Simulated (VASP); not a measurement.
## BeS3: single point with PBE

BeS3:

```
CELL_PARAMETERS angstrom
0.00000 3.43114 3.43114
3.43114 0.00000 3.43114
3.43114 3.43114 0.00000
ATOMIC_POSITIONS crystal
Be 0.00000 0.00000 0.00000
S 0.50000 0.50000 0.50000
S 0.25000 0.25000 0.25000
S 0.75000 0.75000 0.75000
```

| Property | Result |
| --- | --- |
| Program | VASP 6.6.1 |
| Task | single point |
| Functional | PBE |
| Potentials or basis | VASP PAW PBE potentials, release 64 (Be, S) |
| Cutoff | 600 eV |
| k mesh | 4 × 4 × 4 |
| Occupations | gaussian, width 0.1 eV |
| Spin | no spin polarisation |
| Dipole correction | no |
| Further INCAR settings | ALGO = Normal; EDIFF = 1e-06; NBANDS = 18 |

* Pressure: -14.2 GPa
* Band gap on the k mesh: zero (bands 10 and 11 overlap by 0.67 eV)

Levels at points of the mesh, in eV from the Fermi level:
| k point | band 8 | band 9 | band 10 | band 11 | band 12 | band 13 |
| --- | --- | --- | --- | --- | --- | --- |
| (0.00, 0.00, 0.00) | -2.61 | -2.61 | -0.47 | -0.47 | -0.47 | 0.45 |
| (0.50, 0.00, 0.00) | -2.35 | -1.36 | 0.13 | 0.60 | 0.60 | 2.36 |
| (0.50, 0.50, 0.00) | -0.28 | -0.28 | 0.20 | 0.59 | 0.59 | 1.84 |

It took 23 s on 1 thread of Intel Xeon 8259CL (shared host), peak memory 0.22 GiB.

Caveat: the k points lie up to 0.40 Å⁻¹ apart, too coarse for converged energies and pressures of a metal; semilocal functionals underestimate gaps, so a narrow gap can read as zero.
